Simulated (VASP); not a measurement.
# Y (I4/mmm) in VASP: further runs, part 2 of 3

VASP 6.6.1.

**3. Single point, PBEsol (strain -0.1500 x Voigt [0, 0, 1, 0, 0, 0])**

The input, INCAR:

```
ALGO = Normal
EDIFF = 1E-6
ENCUT = 520
GGA = PS
ISIF = 2
ISMEAR = 0
LASPH = True
LCHARG = True
LELF = True
LREAL = False
LVHAR = True
LWAVE = False
NBANDS = 12
NELM = 80
PREC = Accurate
SIGMA = 0.15
```

The input, KPOINTS:

```
k-points
0
Gamma
  16 16 16
```

The input, POSCAR:

```
Y
1.0
    0.0000000000      2.4850000000      2.1122500000
    2.4850000000      0.0000000000      2.1122500000
    2.4850000000      2.4850000000      0.0000000000
Y
1
Direct
    0.0000000000      0.0000000000      0.0000000000
```

Potentials or basis: VASP PAW PBE potentials, release 64 (Y_sv).

Run with:

```console
$ cat potpaw_PBE.64/Y_sv/POTCAR > POTCAR
$ mpirun -np 1 vasp_std > vasp.out
```

OUTCAR:

```text
EDIFF = 1E-6
   ENCUT = 520
   GGA = PS
   ISIF = 2
   ISMEAR = 0
   LASPH = True
   LREAL = False
   NELM = 80
   PREC = Accurate

 ion  position               nearest neighbor table
   1  0.000  0.000  0.000-

  LATTYP: Found a body centered tetragonal cell.
 ALAT       =     3.5143207025
 C/A-ratio  =     1.2020815280

  Lattice vectors:

 A1 = (   0.0000000000,  -2.4850000000,  -2.1122500000)
 A2 = (   0.0000000000,   2.4850000000,  -2.1122500000)
 A3 = (   2.4850000000,   0.0000000000,   2.1122500000)

Analysis of symmetry for initial positions (statically):
=====================================================================
 Subroutine PRICEL returns:
 Original cell was already a primitive cell.

 Routine SETGRP: Setting up the symmetry group for a
 body centered tetragonal supercell.

 Subroutine GETGRP returns: Found 16 space group operations
 (whereof 16 operations were pure point group operations)
 out of a pool of 16 trial point group operations.

The static configuration has the point symmetry D_4h.

Analysis of symmetry for dynamics (positions and initial velocities):
=====================================================================
 Subroutine PRICEL returns:
 Original cell was already a primitive cell.

 Routine SETGRP: Setting up the symmetry group for a
 body centered tetragonal supercell.

 Subroutine GETGRP returns: Found 16 space group operations
 (whereof 16 operations were pure point group operations)
 out of a pool of 16 trial point group operations.

The dynamic configuration has the point symmetry D_4h.

 Subroutine INISYM returns: Found 16 space group operations
 (whereof 16 operations are pure point group operations),
 and found     1 'primitive' translations

----------------------------------------------------------------------------------------

                                     Primitive cell

  volume of cell :      26.0872

  direct lattice vectors                    reciprocal lattice vectors
     0.000000000  2.485000000  2.112250000    -0.201207243  0.201207243  0.236714404
     2.485000000  0.000000000  2.112250000     0.201207243 -0.201207243  0.236714404
     2.485000000  2.485000000  0.000000000     0.201207243  0.201207243 -0.236714404

  length of vectors
     3.261414580  3.261414580  3.514320702     0.370138378  0.370138378  0.370138378

  position of ions in fractional coordinates (direct lattice)
     0.000000000  0.000000000  0.000000000

  ion indices of the primitive-cell ions
   primitive index   ion index
                 1           1

----------------------------------------------------------------------------------------

 KPOINTS: k-points

Automatic generation of k-mesh.
 Grid dimensions read from file:
 generate k-points for:   16   16   16

 Generating k-lattice:

  Cartesian coordinates                     Fractional coordinates (reciprocal lattice)
    -0.012575453  0.012575453  0.014794650     0.062500000  0.000000000  0.000000000
     0.012575453 -0.012575453  0.014794650     0.000000000  0.062500000  0.000000000
     0.012575453  0.012575453 -0.014794650     0.000000000  0.000000000  0.062500000

  Length of vectors
     0.023133649  0.023133649  0.023133649

  Shift w.r.t. Gamma in fractional coordinates (k-lattice)
     0.000000000  0.000000000  0.000000000

 Subroutine IBZKPT returns following result:
 ===========================================

 Found    349 irreducible k-points:

 Following reciprocal coordinates:
            Coordinates               Weight
  0.000000  0.000000  0.000000      1.000000
  0.062500  0.000000  0.000000      8.000000
  0.125000  0.000000  0.000000      8.000000
  0.187500  0.000000  0.000000      8.000000
  0.250000  0.000000  0.000000      8.000000
  0.312500  0.000000  0.000000      8.000000
[... 16 lines left out ...]
 -0.125000  0.062500  0.000000      8.000000
 -0.062500  0.062500  0.000000      4.000000
 [... further k-points ...]
   k-points           NKPTS =    349   k-points in BZ     NKDIM =    349   number of bands    NBANDS=     12
   number of dos      NEDOS =    301   number of ions     NIONS =      1
   total plane-waves  NPLWV =  16128
   dimension x,y,z NGX =    24 NGY =   24 NGZ =   28
   dimension x,y,z NGXF=    48 NGYF=   48 NGZF=   56
   ions per type =               1
   NGX,Y,Z   is equivalent  to a cutoff of  12.23, 12.23, 13.25 a.u.
   NGXF,Y,Z  is equivalent  to a cutoff of  24.47, 24.47, 26.49 a.u.
 SYSTEM =  unknown system
   PREC   = accura    normal or accurate (medium, high low for compatibility)
   ISTART =      0    job   : 0-new  1-cont  2-samecut
   ICHARG =      2    charge: 1-file 2-atom 10-const
   ISPIN  =      1    spin polarized calculation?
   LNONCOLLINEAR =      F non collinear calculations
   LSORBIT =      F    spin-orbit coupling
   LASPH  =      T    aspherical Exc in radial PAW
   ENCUT  =  520.0 eV  38.22 Ry    6.18 a.u.   6.06  6.06  6.53*2*pi/ulx,y,z
   NELM   =     80;   NELMIN=  2; NELMDL= -5     # of ELM steps
   EDIFF  = 0.1E-05   stopping-criterion for ELM
   LREAL  =      F    real-space projection
   EDIFFG = 0.1E-04   stopping-criterion for IOM
   NSW    =      0    number of steps for IOM
   IBRION =     -1    ionic relax: 0-MD 1-quasi-New 2-CG
   NFREE  =      0    steps in history (QN), initial steepest desc. (CG)
   ISIF   =      2    stress and relaxation
   ISYM   =      2    0-nonsym 1-usesym 2-fastsym
   POTIM  = 0.5000    time-step for ionic-motion
   TEBEG  =    0.0;   TEEND  =   0.0 temperature during run
   PSTRESS=    0.0 pullay stress
   NELECT =      11.0000    total number of electrons
   NUPDOWN=      -1.0000    fix difference up-down
   EMIN   =  10.00;   EMAX   =-10.00  energy-range for DOS
   EFERMI =   0.00;   METHOD = LEGACY
   ISMEAR =     0;   SIGMA  =   0.15  broadening in eV -4-tet -1-fermi 0-gaus
   EFERMI_NEDOS =   21; number of points for ismear=-14 and -15
   IALGO  =     38    algorithm
   IMIX   =      4    mixing-type and parameters
     AMIX     =   0.40;   BMIX     =  1.00
     AMIX_MAG =   1.60;   BMIX_MAG =  1.00
  volume/ion in A,a.u.               =      26.09       176.05
  Fermi-wavevector in a.u.,A,eV,Ry     =   1.227617  2.319860 20.504584  1.507044
  Thomas-Fermi vector in A             =   2.362574
   LORBIT       =      0    0 simple, 1 ext, 2 COOP (PROOUT), +10 PAW based schemes
   GGA     = PS    functional components
   LHFCALC =     F    Hartree Fock is set to
   AEXX    =    0.0000 exact exchange contribution
   IVDW    =     0    specifies the selected vdW correction
   LEPSILON=     F    determine dielectric tensor
   LRPA    =     F    only Hartree local field effects (RPA)
 non-spin polarized calculation
 Gauss-broadening in eV      SIGMA  =   0.15
  energy-cutoff  :      520.00
  volume of cell :       26.09
 maximum number of plane-waves:       724
   NGX = 13   NGY = 13   NGZ = 13

 number of electron      10.9999999 magnetization

 Free energy of the ion-electron system (eV)
  ---------------------------------------------------
  ext. energy  EPLUGINS =         0.00000000
  ---------------------------------------------------
  free energy    TOTEN  =        -6.65083479 eV

  energy without entropy =       -6.63614843  energy(sigma->0) =       -6.64349161

 E-fermi :   4.1326     XC(G=0): -10.4762

 val. band max:        4.1291045892   @ k =  -0.3750   0.0625   0.2500
 cond. band min:       4.1346891309   @ k =  -0.3750   0.1250   0.2500
 fundamental gap:      0.0055845417
 Fermi energy:         4.1326474023

 k-point     1 :       0.0000    0.0000    0.0000
  band No.  band energies     occupation
      1     -38.0202      2.00000
      2     -17.4839      2.00000
      3     -17.4839      2.00000
      4     -17.4708      2.00000
      5      -0.9050      2.00000
      6       5.8196      0.00000
      7       5.8196      0.00000
      8       7.2261      0.00000
      9       7.4646      0.00000
     10       9.3606      0.00000
     11      14.0753      0.00000
     12      16.4275      0.00000
[... 331 lines left out ...]
 k-point    24 :      -0.0625    0.0625    0.0000
  band No.  band energies     occupation
      1     -38.0055      2.00000
      2     -17.5713      2.00000
      3     -17.5055      2.00000
      4     -17.5020      2.00000
      5      -0.6031      2.00000
      6       5.6321      0.00000
      7       5.9605      0.00000
      8       7.2581      0.00000
      9       7.2813      0.00000
     10       9.1004      0.00000
     11      14.7098      0.00000
     12      16.5681      0.00000

 [... further k-points ...]

------------------------ aborting loop because EDIFF is reached ----------------------------------------

  FORCE on cell =-STRESS in cart. coord.  units (eV):
  Direction    XX          YY          ZZ          XY          YZ          ZX
  --------------------------------------------------------------------------------------
  -------------------------------------------------------------------------------------
  Total        1.2077518      1.2077518      1.9611030      0.0000000      0.0000000      0.0000000
  in kB       74.1754488     74.1754488    120.4433637      0.0000000      0.0000000      0.0000000
  external PRESSURE =      89.5980871 kB  Pullay stress =       0.0000000 kB

 VOLUME and BASIS-vectors are now :
 -----------------------------------------------------------------------------
  energy-cutoff  :      520.00
  volume of cell :       26.09
      direct lattice vectors                 reciprocal lattice vectors
     0.000000000  2.485000000  2.112250000    -0.201207243  0.201207243  0.236714404
     2.485000000  0.000000000  2.112250000     0.201207243 -0.201207243  0.236714404
     2.485000000  2.485000000  0.000000000     0.201207243  0.201207243 -0.236714404

 POSITION                                       TOTAL-FORCE (eV/Angst)
 -----------------------------------------------------------------------------------
      0.00000      0.00000      0.00000        -0.000000      0.000000      0.000000
 -----------------------------------------------------------------------------------
    total drift:                               -0.000000     -0.000000      0.000000

  FREE ENERGIE OF THE ION-ELECTRON SYSTEM (eV)
  ---------------------------------------------------
  free  energy   TOTEN  =        -6.6508347949 eV

  energy  without entropy=       -6.6361484339  energy(sigma->0) =       -6.64349161
```

OSZICAR:

```text
N       E                     dE             d eps       ncg     rms          rms(c)
DAV:   1     0.258907132415E+02    0.25891E+02   -0.57240E+03  8424   0.858E+02
DAV:   2    -0.550770052110E+01   -0.31398E+02   -0.30444E+02 10076   0.170E+02
DAV:   3    -0.676374921961E+01   -0.12560E+01   -0.12400E+01 11696   0.226E+01
DAV:   4    -0.679362959542E+01   -0.29880E-01   -0.29862E-01  9316   0.314E+00
DAV:   5    -0.679421472032E+01   -0.58512E-03   -0.58511E-03 10656   0.336E-01    0.257E+01
DAV:   6    -0.666305733184E+01    0.13116E+00   -0.19161E-01  9624   0.293E+00    0.156E+01
DAV:   7    -0.665429593858E+01    0.87614E-02   -0.26063E-01 10608   0.345E+00    0.140E+00
DAV:   8    -0.665090724671E+01    0.33887E-02   -0.29312E-02  9432   0.139E+00    0.245E-01
DAV:   9    -0.665084312547E+01    0.64121E-04   -0.69141E-04 10156   0.213E-01    0.722E-02
DAV:  10    -0.665083433565E+01    0.87898E-05   -0.59677E-05  9560   0.696E-02    0.190E-02
DAV:  11    -0.665083557568E+01   -0.12400E-05   -0.67340E-06  9796   0.216E-02    0.177E-02
DAV:  12    -0.665083479490E+01    0.78077E-06   -0.14095E-06  8276   0.105E-02
   1 F= -.66508348E+01 E0= -.66434916E+01  d E =-.146864E-01
```

stdout:

```text
POSCAR found type information on POSCAR Y
 POSCAR found :  1 types and       1 ions
 scaLAPACK will be used
 -----------------------------------------------------------------------------
|                                                                             |
|                                                                             |
|     You enforced a specific xc type in the INCAR file but a different       |
|     I HOPE YOU KNOW WHAT YOU ARE DOING!                                     |
|                                                                             |
 -----------------------------------------------------------------------------

 LDA part: xc-table for (Slater+PW92), standard interpolation
 POSCAR, INCAR and KPOINTS ok, starting setup
 FFT: planning ... GRIDC
 FFT: planning ... GRID_SOFT
 FFT: planning ... GRID
 WAVECAR not read
 entering main loop
```

Run time: 68 s. Hardware: 1 thread of Intel Xeon 8481C, shared host; peak memory 0.26 GiB.

Results:

```yaml
Free_energy: -6.6508 eV
Pressure: 9.0 GPa
Band_gap_on_the_k_mesh: zero (an odd number of electrons rules out a gap without spin polarisation)
```

Caveat: the cell differs from its parent crystal (strain -0.1500 x Voigt [0, 0, 1, 0, 0, 0]); the cell stands under pressure; the PAW data sets were made with another functional, which shifts forces and pressure a little.

(Continued in part 3 of 3.)
